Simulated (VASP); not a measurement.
# Nb2SnSe (I-4m2) in VASP: single point with PBE

Aim: the single point of Nb2SnSe with PBE.

Program: VASP 6.6.1. These are calculated values, not measurements. Logs are shortened: lines on timing, memory, paths and dates and some standing lists are left out, and cuts for length are marked.

## 1. The cell of the first run

The structure is tetragonal, space group I-4m2 (No. 119). Conventional cell: a = 3.115 Å, b = 3.115 Å, c = 16.496 Å, α = 90.00°, β = 90.00°, γ = 90.00°. Nb (site symmetry 2mm) has 4 Se at 2.74 Å and 2 Sn at 2.95 Å and 5 Nb at 3.11 to 3.24 Å within 3.6 Å. Sn (site symmetry -4m2) has 4 Nb at 2.95 Å and 4 Sn at 3.11 Å within 3.9 Å. Within 3.6 Å of Se (site symmetry -4m2) lie 8 Nb at 2.74 Å and 4 Se at 3.11 Å.

The cell was generated, and may not be a known phase.

## 2. Single point, PBE

INCAR

```
SYSTEM = Nb2SnSe
PREC     = Accurate       ! precision mode
ENCUT    = 500            ! plane-wave cutoff, eV
EDIFF    = 1E-6           ! SCF threshold, eV
ISMEAR   = 0              ! smearing method
SIGMA    = 0.15           ! smearing width, eV
LREAL    = .False.        ! projectors in reciprocal space
LASPH    = .True.         ! aspherical terms in the spheres
NELM     = 120            ! most SCF steps
ALGO     = Normal         ! electronic algorithm
ISIF     = 2              ! what is computed and relaxed
LWAVE    = .False.        ! write WAVECAR
LCHARG   = .False.        ! write CHGCAR
GGA      = PE             ! functional
NBANDS   = 31             ! bands
GGA_COMPAT= .False.
```

KPOINTS

```
regular mesh
0
Gamma
  5 5 5
  0 0 0
```

POSCAR

```
Nb2SnSe
1.0
   -1.5574966363      1.5574966363      8.2477569254
    1.5574966363     -1.5574966363      8.2477569254
    1.5574966363      1.5574966363     -8.2477569254
Nb Sn Se
2 1 1
Direct
    0.4016528039      0.4016528039      0.0000000000
    0.5983471961      0.5983471961      0.0000000000
    0.2500000000      0.7500000000      0.5000000000
    0.0000000000      0.0000000000      0.0000000000
```

Potentials or basis: VASP PAW PBE potentials, release 64 (Nb_sv, Sn_d, Se).

Command:

```console
$ cat potpaw_PBE.64/Nb_sv/POTCAR potpaw_PBE.64/Sn_d/POTCAR potpaw_PBE.64/Se/POTCAR > POTCAR
$ mpirun -np 1 vasp_std > vasp.out
```

OUTCAR:

```text
SYSTEM = Nb2SnSe
   PREC = Accurate
   ENCUT = 500
   EDIFF = 1E-6
   ISMEAR = 0
   LREAL = .False.
   LASPH = .True.
   NELM = 120
   ISIF = 2
   GGA = PE

 ion  position               nearest neighbor table
   1  0.402  0.402  0.000-   4 2.74   4 2.74   4 2.74   4 2.74   3 2.95   3 2.95
   2  0.598  0.598  0.000-   4 2.74   4 2.74   4 2.74   4 2.74   3 2.95   3 2.95
   3  0.250  0.750  0.500-   1 2.95   2 2.95   1 2.95   2 2.95
   4  0.000  0.000  0.000-   2 2.74   2 2.74   2 2.74   1 2.74   1 2.74   1 2.74   2 2.74   1 2.74

  LATTYP: Found a body centered tetragonal cell.
 ALAT       =     3.1149932726
 C/A-ratio  =     5.2955215011

  Lattice vectors:

 A1 = (  -1.5574966363,   1.5574966363,   8.2477569254)
 A2 = (   1.5574966363,  -1.5574966363,   8.2477569254)
 A3 = (   1.5574966363,   1.5574966363,  -8.2477569254)

Analysis of symmetry for initial positions (statically):
=====================================================================
 Subroutine PRICEL returns:
 Original cell was already a primitive cell.

 Routine SETGRP: Setting up the symmetry group for a
 body centered tetragonal supercell.

 Subroutine GETGRP returns: Found  8 space group operations
 (whereof  8 operations were pure point group operations)
 out of a pool of 16 trial point group operations.

The static configuration has the point symmetry D_2d.

Analysis of symmetry for dynamics (positions and initial velocities):
=====================================================================
 Subroutine PRICEL returns:
 Original cell was already a primitive cell.

 Routine SETGRP: Setting up the symmetry group for a
 body centered tetragonal supercell.

 Subroutine GETGRP returns: Found  8 space group operations
 (whereof  8 operations were pure point group operations)
 out of a pool of 16 trial point group operations.

The dynamic configuration has the point symmetry D_2d.

 Subroutine INISYM returns: Found  8 space group operations
 (whereof  8 operations are pure point group operations),
 and found     1 'primitive' translations

----------------------------------------------------------------------------------------

                                     Primitive cell

  volume of cell :      80.0295

  direct lattice vectors                    reciprocal lattice vectors
[... 81 lines left out ...]
   LASPH  =      T    aspherical Exc in radial PAW
   ENCUT  =  500.0 eV  36.75 Ry    6.06 a.u.  15.56 15.56 15.56*2*pi/ulx,y,z
   NELM   =    120;   NELMIN=  2; NELMDL= -5     # of ELM steps
   EDIFF  = 0.1E-05   stopping-criterion for ELM
   LREAL  =      F    real-space projection
   EDIFFG = 0.1E-04   stopping-criterion for IOM
   NSW    =      0    number of steps for IOM
   IBRION =     -1    ionic relax: 0-MD 1-quasi-New 2-CG
   NFREE  =      0    steps in history (QN), initial steepest desc. (CG)
   ISIF   =      2    stress and relaxation
   ISYM   =      2    0-nonsym 1-usesym 2-fastsym
   POTIM  = 0.5000    time-step for ionic-motion
   TEBEG  =    0.0;   TEEND  =   0.0 temperature during run
   PSTRESS=    0.0 pullay stress
   NELECT =      46.0000    total number of electrons
   NUPDOWN=      -1.0000    fix difference up-down
   EMIN   =  10.00;   EMAX   =-10.00  energy-range for DOS
   EFERMI =   0.00;   METHOD = LEGACY
   ISMEAR =     0;   SIGMA  =   0.15  broadening in eV -4-tet -1-fermi 0-gaus
   EFERMI_NEDOS =   21; number of points for ismear=-14 and -15
   IALGO  =     38    algorithm
   IMIX   =      4    mixing-type and parameters
     AMIX     =   0.40;   BMIX     =  1.00
     AMIX_MAG =   1.60;   BMIX_MAG =  1.00
  volume/ion in A,a.u.               =      20.01       135.02
  Fermi-wavevector in a.u.,A,eV,Ry     =   1.361165  2.572229 25.208465  1.852770
  Thomas-Fermi vector in A             =   2.487765
   LORBIT       =      0    0 simple, 1 ext, 2 COOP (PROOUT), +10 PAW based schemes
   GGA     = PE    functional components
   LHFCALC =     F    Hartree Fock is set to
   AEXX    =    0.0000 exact exchange contribution
   IVDW    =     0    specifies the selected vdW correction
   LEPSILON=     F    determine dielectric tensor
   LRPA    =     F    only Hartree local field effects (RPA)
 non-spin polarized calculation
 Gauss-broadening in eV      SIGMA  =   0.15
  energy-cutoff  :      500.00
  volume of cell :       80.03
 maximum number of plane-waves:      2047
 NGX is ok and might be reduce to    64

 number of electron      45.9999998 magnetization

 Free energy of the ion-electron system (eV)
  ---------------------------------------------------
  ext. energy  EPLUGINS =         0.00000000
  ---------------------------------------------------
  free energy    TOTEN  =       -27.70521932 eV

  energy without entropy =      -27.67329624  energy(sigma->0) =      -27.68925778

 E-fermi :   9.9288     XC(G=0): -11.5282

 val. band max:        9.8895202729   @ k =   0.2000   0.2000   0.2000
 cond. band min:       9.9288732485   @ k =  -0.4000  -0.4000   0.2000
 fundamental gap:      0.0393529756
 Fermi energy:         9.9288337578

 k-point     1 :       0.0000    0.0000    0.0000
  band No.  band energies     occupation
      1     -45.3076      2.00000
      2     -45.2940      2.00000
      3     -21.5249      2.00000
      4     -21.3275      2.00000
      5     -21.1787      2.00000
      6     -21.1787      2.00000
[... 601 lines left out ...]
     30      13.8301      0.00000
     31      15.4032      0.00000

------------------------ aborting loop because EDIFF is reached ----------------------------------------

  FORCE on cell =-STRESS in cart. coord.  units (eV):
  Direction    XX          YY          ZZ          XY          YZ          ZX
  --------------------------------------------------------------------------------------
  -------------------------------------------------------------------------------------
  Total        0.0581194      0.0581194      0.2864179      0.0000000      0.0000000      0.0000000
  in kB        1.1635407      1.1635407      5.7340391      0.0000000      0.0000000      0.0000000
  external PRESSURE =       2.6870402 kB  Pullay stress =       0.0000000 kB

 VOLUME and BASIS-vectors are now :
 -----------------------------------------------------------------------------
  energy-cutoff  :      500.00
  volume of cell :       80.03
      direct lattice vectors                 reciprocal lattice vectors
    -1.557496636  1.557496636  8.247756925     0.000000000  0.321027981  0.060622543
     1.557496636 -1.557496636  8.247756925     0.321027981  0.000000000  0.060622543
     1.557496636  1.557496636 -8.247756925     0.321027981  0.321027981  0.000000000

 POSITION                                       TOTAL-FORCE (eV/Angst)
 -----------------------------------------------------------------------------------
      0.00000      0.00000      6.62547         0.000000     -0.000000      0.006784
      0.00000      0.00000      9.87004         0.000000     -0.000000     -0.006784
      1.55750     -0.00000      4.12388        -0.000000      0.000000      0.000000
      0.00000      0.00000      0.00000        -0.000000      0.000000      0.000000
 -----------------------------------------------------------------------------------
    total drift:                               -0.000000      0.000000      0.000000

  FREE ENERGIE OF THE ION-ELECTRON SYSTEM (eV)
  ---------------------------------------------------
  free  energy   TOTEN  =       -27.7052193207 eV

  energy  without entropy=      -27.6732962421  energy(sigma->0) =      -27.68925778
```

Wall time 7.4 min (1 thread of Intel Xeon (Emerald Rapids), shared host); peak memory 0.55 GiB.

Results:

```yaml
Free_energy: -27.7052 eV
Pressure: 0.3 GPa
Largest_force: 0.007 eV/Å
Band_gap_on_the_k_mesh: zero (bands 23 and 24 overlap by 1.25 eV)
```

Forces on the atoms (eV/Å):
```
Nb   0.000  0.000  0.007
Nb   0.000  0.000 -0.007
Sn   0.000  0.000  0.000
Se   0.000  0.000  0.000
```

Caveat: the k points lie up to 0.41 Å⁻¹ apart, too coarse for converged energies and pressures of a metal; spin-orbit coupling is left out, which moves the levels of the heavy elements.

The gap in the log of VASP goes by the Fermi energy; the results here count the filled bands.